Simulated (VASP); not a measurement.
# BAsI6 (P4/mmm) in VASP: single point with PBEsol

Aim: the single point of BAsI6 with PBEsol.

Everything below comes from runs of VASP 6.6.1. Logs are shortened: lines on timing, memory, paths and dates and some standing lists are left out, and cuts for length are marked.

### 1 The cell of the first run

The structure is tetragonal, space group P4/mmm (No. 123). Conventional cell: a = 4.924 Å, b = 4.924 Å, c = 9.666 Å, α = 90.00°, β = 90.00°, γ = 90.00°. B (site symmetry 4/mmm) has 12 I at 3.48 to 3.63 Å within 4.6 Å. Within 4.3 Å of As (site symmetry 4/mmm) lie 12 I at 3.28 to 3.48 Å. Within 4.6 Å of I (site symmetry 4/mmm) lie 4 B at 3.48 Å and 8 I at 3.63 Å. I (site symmetry 4/mmm) has 8 I at 3.28 Å and 4 As at 3.48 Å within 4.3 Å. Within 4.4 Å of I (site symmetry 2mm) lie 2 As at 3.28 Å and 9 I at 3.28 to 4.34 Å and 2 B at 3.63 Å.

### 2 Single point, PBEsol

The input, INCAR:

```
PREC     = Accurate       # precision mode
ENCUT    = 520            # plane-wave cutoff, eV
EDIFF    = 1E-6           # SCF threshold, eV
ISMEAR   = -1             # smearing method
SIGMA    = 0.03           # smearing width, eV
LREAL    = False          # projectors in reciprocal space
LASPH    = True           # aspherical terms in the spheres
NELM     = 60             # most SCF steps
ALGO     = Normal         # electronic algorithm
ISIF     = 2              # what is computed and relaxed
LWAVE    = False          # write WAVECAR
LCHARG   = False          # write CHGCAR
GGA      = PS             # functional
NBANDS   = 35             # bands
```

The input, KPOINTS:

```
regular mesh
0
Gamma
  4 4 2
```

The input, POSCAR:

```
BAsI6
1.0
    4.9242925374      0.0000000000      0.0000000000
    0.0000000000      4.9242925374      0.0000000000
    0.0000000000      0.0000000000      9.6655079623
B As I
1 1 6
Direct
    0.0000000000      0.0000000000      0.0000000000
    0.0000000000      0.0000000000      0.5000000000
    0.5000000000      0.5000000000      0.0000000000
    0.5000000000      0.5000000000      0.5000000000
    0.5000000000      0.0000000000      0.2752837932
    0.5000000000      0.0000000000      0.7247162068
    0.0000000000      0.5000000000      0.2752837932
    0.0000000000      0.5000000000      0.7247162068
```

Potentials or basis: VASP PAW PBE potentials, release 64 (B, As, I).

The run is started by

```console
cat potpaw_PBE.64/B/POTCAR potpaw_PBE.64/As/POTCAR potpaw_PBE.64/I/POTCAR > POTCAR
mpirun -np 1 vasp_std > vasp.out
```

OUTCAR:

```text
PREC = Accurate
   ENCUT = 520
   EDIFF = 1E-6
   ISMEAR = -1
   LREAL = False
   LASPH = True
   NELM = 60
   ISIF = 2
   GGA = PS

 ion  position               nearest neighbor table
   1  0.000  0.000  0.000-
   2  0.000  0.000  0.500-
   3  0.500  0.500  0.000-
   4  0.500  0.500  0.500-   5 3.28   6 3.28   7 3.28   8 3.28   5 3.28   6 3.28   7 3.28   8 3.28

   5  0.500  0.000  0.275-   4 3.28   4 3.28   7 3.48   7 3.48   7 3.48   7 3.48
   6  0.500  0.000  0.725-   4 3.28   4 3.28   8 3.48   8 3.48   8 3.48   8 3.48
   7  0.000  0.500  0.275-   4 3.28   4 3.28   5 3.48   5 3.48   5 3.48   5 3.48
   8  0.000  0.500  0.725-   4 3.28   4 3.28   6 3.48   6 3.48   6 3.48   6 3.48

  LATTYP: Found a simple tetragonal cell.
 ALAT       =     4.9242925374
 C/A-ratio  =     1.9628216417

  Lattice vectors:

 A1 = (   4.9242925374,   0.0000000000,   0.0000000000)
 A2 = (   0.0000000000,   4.9242925374,   0.0000000000)
 A3 = (   0.0000000000,   0.0000000000,   9.6655079623)

Analysis of symmetry for initial positions (statically):
=====================================================================
 Subroutine PRICEL returns:
 Original cell was already a primitive cell.

 Routine SETGRP: Setting up the symmetry group for a
 simple tetragonal supercell.

 Subroutine GETGRP returns: Found 16 space group operations
 (whereof 16 operations were pure point group operations)
 out of a pool of 16 trial point group operations.

The static configuration has the point symmetry D_4h.

Analysis of symmetry for dynamics (positions and initial velocities):
=====================================================================
 Subroutine PRICEL returns:
 Original cell was already a primitive cell.

 Routine SETGRP: Setting up the symmetry group for a
 simple tetragonal supercell.

 Subroutine GETGRP returns: Found 16 space group operations
 (whereof 16 operations were pure point group operations)
 out of a pool of 16 trial point group operations.

The dynamic configuration has the point symmetry D_4h.

 Subroutine INISYM returns: Found 16 space group operations
 (whereof 16 operations are pure point group operations),
 and found     1 'primitive' translations

----------------------------------------------------------------------------------------

                                     Primitive cell

  volume of cell :     234.3756

  direct lattice vectors                    reciprocal lattice vectors
     4.924292537  0.000000000  0.000000000     0.203074856  0.000000000  0.000000000
     0.000000000  4.924292537  0.000000000     0.000000000  0.203074856  0.000000000
     0.000000000  0.000000000  9.665507962     0.000000000  0.000000000  0.103460677

  length of vectors
     4.924292537  4.924292537  9.665507962     0.203074856  0.203074856  0.103460677

  position of ions in fractional coordinates (direct lattice)
     0.000000000  0.000000000  0.000000000
     0.000000000  0.000000000  0.500000000
     0.500000000  0.500000000  0.000000000
     0.500000000  0.500000000  0.500000000
     0.500000000  0.000000000  0.275283793
     0.500000000  0.000000000  0.724716207
     0.000000000  0.500000000  0.275283793
     0.000000000  0.500000000  0.724716207

  ion indices of the primitive-cell ions
   primitive index   ion index
                 1           1
                 2           2
                 3           3
                 4           4
                 5           5
                 6           6
                 7           7
                 8           8

----------------------------------------------------------------------------------------

 KPOINTS: regular mesh

Automatic generation of k-mesh.
 Grid dimensions read from file:
 generate k-points for:    4    4    2

 Generating k-lattice:

  Cartesian coordinates                     Fractional coordinates (reciprocal lattice)
     0.050768714  0.000000000  0.000000000     0.250000000  0.000000000  0.000000000
     0.000000000  0.050768714  0.000000000     0.000000000  0.250000000  0.000000000
     0.000000000  0.000000000  0.051730339     0.000000000  0.000000000  0.500000000

  Length of vectors
     0.050768714  0.050768714  0.051730339

  Shift w.r.t. Gamma in fractional coordinates (k-lattice)
     0.000000000  0.000000000  0.000000000

 Subroutine IBZKPT returns following result:
 ===========================================

 Found     12 irreducible k-points:

 Following reciprocal coordinates:
            Coordinates               Weight
  0.000000  0.000000  0.000000      1.000000
  0.250000  0.000000  0.000000      4.000000
  0.500000  0.000000  0.000000      2.000000
  0.250000  0.250000  0.000000      4.000000
  0.500000  0.250000  0.000000      4.000000
  0.500000  0.500000  0.000000      1.000000
  0.000000  0.000000  0.500000      1.000000
  0.250000  0.000000  0.500000      4.000000
  0.500000  0.000000  0.500000      2.000000
  0.250000  0.250000  0.500000      4.000000
  0.500000  0.250000  0.500000      4.000000
  0.500000  0.500000  0.500000      1.000000
   k-points           NKPTS =     12   k-points in BZ     NKDIM =     12   number of bands    NBANDS=     35
   number of dos      NEDOS =    301   number of ions     NIONS =      8
   total plane-waves  NPLWV = 115200
   dimension x,y,z NGX =    40 NGY =   40 NGZ =   72
   dimension x,y,z NGXF=    80 NGYF=   80 NGZF=  144
   ions per type =               1   1   6
   NGX,Y,Z   is equivalent  to a cutoff of  13.50, 13.50, 12.38 a.u.
   NGXF,Y,Z  is equivalent  to a cutoff of  27.01, 27.01, 24.77 a.u.
 SYSTEM =  unknown system
   PREC   = accura    normal or accurate (medium, high low for compatibility)
   ISTART =      0    job   : 0-new  1-cont  2-samecut
   ICHARG =      2    charge: 1-file 2-atom 10-const
   ISPIN  =      1    spin polarized calculation?
   LNONCOLLINEAR =      F non collinear calculations
   LSORBIT =      F    spin-orbit coupling
   LASPH  =      T    aspherical Exc in radial PAW
   ENCUT  =  520.0 eV  38.22 Ry    6.18 a.u.   9.16  9.16 17.97*2*pi/ulx,y,z
   NELM   =     60;   NELMIN=  2; NELMDL= -5     # of ELM steps
   EDIFF  = 0.1E-05   stopping-criterion for ELM
   LREAL  =      F    real-space projection
   EDIFFG = 0.1E-04   stopping-criterion for IOM
   NSW    =      0    number of steps for IOM
   IBRION =     -1    ionic relax: 0-MD 1-quasi-New 2-CG
   NFREE  =      0    steps in history (QN), initial steepest desc. (CG)
   ISIF   =      2    stress and relaxation
   ISYM   =      2    0-nonsym 1-usesym 2-fastsym
   POTIM  = 0.5000    time-step for ionic-motion
   TEBEG  =    0.0;   TEEND  =   0.0 temperature during run
   PSTRESS=    0.0 pullay stress
   NELECT =      50.0000    total number of electrons
   NUPDOWN=      -1.0000    fix difference up-down
   EMIN   =  10.00;   EMAX   =-10.00  energy-range for DOS
   EFERMI =   0.00;   METHOD = LEGACY
   ISMEAR =    -1;   SIGMA  =   0.03  broadening in eV -4-tet -1-fermi 0-gaus
   EFERMI_NEDOS =   21; number of points for ismear=-14 and -15
   IALGO  =     38    algorithm
   IMIX   =      4    mixing-type and parameters
     AMIX     =   0.40;   BMIX     =  1.00
     AMIX_MAG =   1.60;   BMIX_MAG =  1.00
  volume/ion in A,a.u.               =      29.30       197.71
  Fermi-wavevector in a.u.,A,eV,Ry     =   0.978199  1.848529 13.019061  0.956874
  Thomas-Fermi vector in A             =   2.108956
   LORBIT       =      0    0 simple, 1 ext, 2 COOP (PROOUT), +10 PAW based schemes
   GGA     = PS    functional components
   LHFCALC =     F    Hartree Fock is set to
   AEXX    =    0.0000 exact exchange contribution
   IVDW    =     0    specifies the selected vdW correction
   LEPSILON=     F    determine dielectric tensor
   LRPA    =     F    only Hartree local field effects (RPA)
 non-spin polarized calculation
  energy-cutoff  :      520.00
  volume of cell :      234.38
 maximum number of plane-waves:      6354
 NGX is ok and might be reduce to    40

 number of electron      49.9999992 magnetization

 Free energy of the ion-electron system (eV)
  ---------------------------------------------------
  ext. energy  EPLUGINS =         0.00000000
  ---------------------------------------------------
  free energy    TOTEN  =       -14.81896027 eV

  energy without entropy =      -14.80340956  energy(sigma->0) =      -14.81118492

 E-fermi :   5.3380     XC(G=0):  -9.5904

 val. band max:        5.2961227256   @ k =   0.2500   0.2500   0.0000
 cond. band min:       5.3662689274   @ k =   0.5000   0.0000   0.5000
 fundamental gap:      0.0701462019
 Fermi energy:         5.3380270659

 k-point     1 :       0.0000    0.0000    0.0000
  band No.  band energies     occupation
      1      -9.3984      2.00000
      2      -8.2597      2.00000
      3      -7.2626      2.00000
      4      -6.5906      2.00000
      5      -6.4918      2.00000
      6      -6.3881      2.00000
[... 27 lines left out ...]
     34       9.8064      0.00000
     35       9.9900      0.00000

 k-point     2 :       0.2500    0.0000    0.0000
  band No.  band energies     occupation
      1      -9.1315      2.00000
      2      -8.0336      2.00000
      3      -7.2618      2.00000
      4      -6.9875      2.00000
      5      -6.7846      2.00000
      6      -6.3933      2.00000
[... 27 lines left out ...]
     34      10.8217      0.00000
     35      11.0742      0.00000

 k-point     3 :       0.5000    0.0000    0.0000
  band No.  band energies     occupation
      1      -8.6461      2.00000
      2      -7.8179      2.00000
      3      -7.4585      2.00000
      4      -7.4284      2.00000
      5      -7.0753      2.00000
      6      -6.3526      2.00000
[... 27 lines left out ...]
     34      11.8283      0.00000
     35      12.2618      0.00000
[... 267 lines left out ...]
 k-point    11 :       0.5000    0.2500    0.5000
  band No.  band energies     occupation
      1      -8.3933      2.00000
      2      -7.6609      2.00000
      3      -7.5169      2.00000
      4      -7.3941      2.00000
      5      -6.9940      2.00000
      6      -6.6244      2.00000
[... 27 lines left out ...]
     34      12.1183      0.00000
     35      12.1533      0.00000

 k-point    12 :       0.5000    0.5000    0.5000
  band No.  band energies     occupation
      1      -7.9630      2.00000
      2      -7.4929      2.00000
      3      -7.4929      2.00000
      4      -7.3325      2.00000
      5      -7.3325      2.00000
      6      -6.7468      2.00000
[... 27 lines left out ...]
     34      12.1534      0.00000
     35      12.4763      0.00000

------------------------ aborting loop because EDIFF is reached ----------------------------------------

  FORCE on cell =-STRESS in cart. coord.  units (eV):
  Direction    XX          YY          ZZ          XY          YZ          ZX
  --------------------------------------------------------------------------------------
  -------------------------------------------------------------------------------------
  Total       -0.0356033     -0.0356033     -0.0638575      0.0000000      0.0000000     -0.0000000
  in kB       -0.2433817     -0.2433817     -0.4365257      0.0000000      0.0000000     -0.0000000
  external PRESSURE =      -0.3077631 kB  Pullay stress =       0.0000000 kB

 VOLUME and BASIS-vectors are now :
 -----------------------------------------------------------------------------
  energy-cutoff  :      520.00
  volume of cell :      234.38
      direct lattice vectors                 reciprocal lattice vectors
     4.924292537  0.000000000  0.000000000     0.203074856  0.000000000  0.000000000
     0.000000000  4.924292537  0.000000000     0.000000000  0.203074856  0.000000000
     0.000000000  0.000000000  9.665507962     0.000000000  0.000000000  0.103460677

 POSITION                                       TOTAL-FORCE (eV/Angst)
 -----------------------------------------------------------------------------------
      0.00000      0.00000      0.00000         0.000000     -0.000000      0.000000
      0.00000      0.00000      4.83275         0.000000     -0.000000      0.000000
      2.46215      2.46215      0.00000         0.000000     -0.000000      0.000000
      2.46215      2.46215      4.83275         0.000000     -0.000000      0.000000
      2.46215      0.00000      2.66076         0.000000      0.000000     -0.002715
      2.46215      0.00000      7.00475         0.000000     -0.000000      0.002715
      0.00000      2.46215      2.66076         0.000000     -0.000000     -0.002715
      0.00000      2.46215      7.00475         0.000000     -0.000000      0.002715
 -----------------------------------------------------------------------------------
    total drift:                                0.000000      0.000000     -0.000000

  FREE ENERGIE OF THE ION-ELECTRON SYSTEM (eV)
  ---------------------------------------------------
  free  energy   TOTEN  =       -14.8189602747 eV

  energy  without entropy=      -14.8034095627  energy(sigma->0) =      -14.81118492
```

Wall time 3.6 min (1 thread of Intel Xeon 8259CL, shared host); peak memory 0.37 GiB.

Results:

```yaml
Free_energy: -14.8190 eV
Pressure: 0.0 GPa
Band_gap_on_the_k_mesh: zero (bands 25 and 26 overlap by 0.84 eV)
```

Forces in eV/Å, atoms in the order of the input:
```
B    0.000  0.000  0.000
As   0.000  0.000  0.000
I    0.000  0.000  0.000
I    0.000  0.000  0.000
I    0.000  0.000 -0.003
I    0.000  0.000  0.003
I    0.000  0.000 -0.003
I    0.000  0.000  0.003
```

Levels at points of the mesh, in eV from the Fermi level:
| k point | band 23 | band 24 | band 25 | band 26 | band 27 | band 28 |
| --- | --- | --- | --- | --- | --- | --- |
| (0.00, 0.00, 0.00) | -0.68 | -0.68 | -0.47 | -0.47 | 0.18 | 1.12 |
| (0.50, 0.00, 0.00) | -0.35 | -0.32 | -0.13 | -0.08 | 0.46 | 0.47 |
| (0.50, 0.50, 0.00) | 0.24 | 0.30 | 0.31 | 0.31 | 0.57 | 1.16 |
| (0.00, 0.00, 0.50) | -1.22 | -0.72 | -0.53 | -0.53 | 0.79 | 1.11 |
| (0.50, 0.00, 0.50) | -0.77 | -0.73 | -0.36 | 0.03 | 0.08 | 0.72 |
| (0.50, 0.50, 0.50) | 0.11 | 0.17 | 0.23 | 0.29 | 0.73 | 0.90 |

Caveat: the PAW data sets were made with another functional, which shifts forces and pressure a little; spin-orbit coupling is left out, which moves the levels of the heavy elements.

The gap in the log of VASP goes by the Fermi energy; the results here count the filled bands.